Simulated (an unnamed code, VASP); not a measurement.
Zr5O8 in VASP and in the unnamed code

Contents of POSCAR:

```
Zr5O8
1.0
    3.5987747016      0.0000000000      0.0000000000
    0.0000000000      3.5987747016      0.0000000000
    0.0000000000      0.0000000000     25.1788719818
Zr O
5 8
Direct
    0.5000000000      0.5000000000      0.2978687848
    0.0000000000      0.0000000000      0.3989343924
    0.5000000000      0.5000000000      0.5000000000
    0.0000000000      0.0000000000      0.6010656076
    0.5000000000      0.5000000000      0.7021312152
    0.0000000000      0.5000000000      0.3484015886
    0.5000000000      0.0000000000      0.3484015886
    0.5000000000      0.0000000000      0.4494671962
    0.0000000000      0.5000000000      0.4494671962
    0.0000000000      0.5000000000      0.5505328038
    0.5000000000      0.0000000000      0.5505328038
    0.5000000000      0.0000000000      0.6515984114
    0.0000000000      0.5000000000      0.6515984114
```

File INCAR.step1:

```
PREC = Accurate ; ENCUT = 520
ISMEAR = 0 ; SIGMA = 0.05
LREAL = False ; LASPH = True
NELM = 100 ; LDIPOL = True
IDIPOL = 3 ; DIPOL = 0.5 0.5 0.500
NBANDS = 66 ; GGA = PE
ALGO = Normal ; EDIFF = 1E-4
LWAVE = True ; LCHARG = False
```

Contents of INCAR.step2:

```
PREC = Accurate ; ENCUT = 520
EDIFF = 1E-7 ; ISMEAR = 0
SIGMA = 0.05 ; LREAL = False
LASPH = True ; NELM = 100
ALGO = Normal ; ISIF = 2
LWAVE = False ; LCHARG = True
LDIPOL = True ; IDIPOL = 3
DIPOL = 0.5 0.5 0.500 ; METAGGA = R2SCAN
LMIXTAU = True ; LELF = True
LVHAR = True ; LVACPOTAV = True
NBANDS = 66 ; ISTART = 1
```

KPOINTS

```
Automatic mesh
0
Gamma
  7 7 1
```

Input for the unnamed code:

```yaml
crystal:
  lattice:
    - [3.5987747016, 0.0, 0.0]
    - [0.0, 3.5987747016, 0.0]
    - [0.0, 0.0, 25.1788719818]
  atoms:
    - { symbol: Zr, position: [0.5, 0.5, 0.2978687848] }
    - { symbol: O, position: [0.0, 0.5, 0.3484015886] }
    - { symbol: O, position: [0.5, 0.0, 0.3484015886] }
    - { symbol: Zr, position: [0.0, 0.0, 0.3989343924] }
    - { symbol: O, position: [0.5, 0.0, 0.4494671962] }
    - { symbol: O, position: [0.0, 0.5, 0.4494671962] }
    - { symbol: Zr, position: [0.5, 0.5, 0.5] }
    - { symbol: O, position: [0.0, 0.5, 0.5505328038] }
    - { symbol: O, position: [0.5, 0.0, 0.5505328038] }
    - { symbol: Zr, position: [0.0, 0.0, 0.6010656076] }
    - { symbol: O, position: [0.5, 0.0, 0.6515984114] }
    - { symbol: O, position: [0.0, 0.5, 0.6515984114] }
    - { symbol: Zr, position: [0.5, 0.5, 0.7021312152] }
basis:
  ecutwfc: 500
kpoints:
  mp_grid: { grid: [7, 7, 1] }
hamiltonian:
  xc: r2scan
scf:
  occupations: { method: gaussian, width: 0.05 }
output:
  forces: true
  stress: true
  eigenvalues: true
efield:
  axis: 3
  dipole_correction: true
```

Alike in both runs: task single point; functional r2SCAN; k mesh 7 × 7 × 1; occupations gaussian, width 0.05 eV; no spin polarisation.

|  | VASP | unnamed code |
| --- | --- | --- |
| version | VASP 6.6.1 | unnamed code |
| potentials or method | VASP PAW PBE potentials, release 64 (Zr_sv, O) | scalar-relativistic, plane waves, PAW |
| plane-wave cutoff (eV) | 520 | 500 |
| valence electrons in the cell | 108 | 108 |

|  | VASP | unnamed code | unnamed code less VASP |
| --- | --- | --- | --- |
| gap on the k mesh at the Fermi level (eV) | 0.61 | 0.62 | +0.005 |
| least direct gap on the mesh (eV) | 0.73 | 0.73 | 0.000 |
| rms of the force components (eV/Å) | 0.528 | 0.536 | +0.0085 |

VASP's potentials were made for PBE, not for r2SCAN. With one functional, cell and mesh, what is left measures potentials, basis and numerics. The unnamed code's warnings: vacuum density over bound.
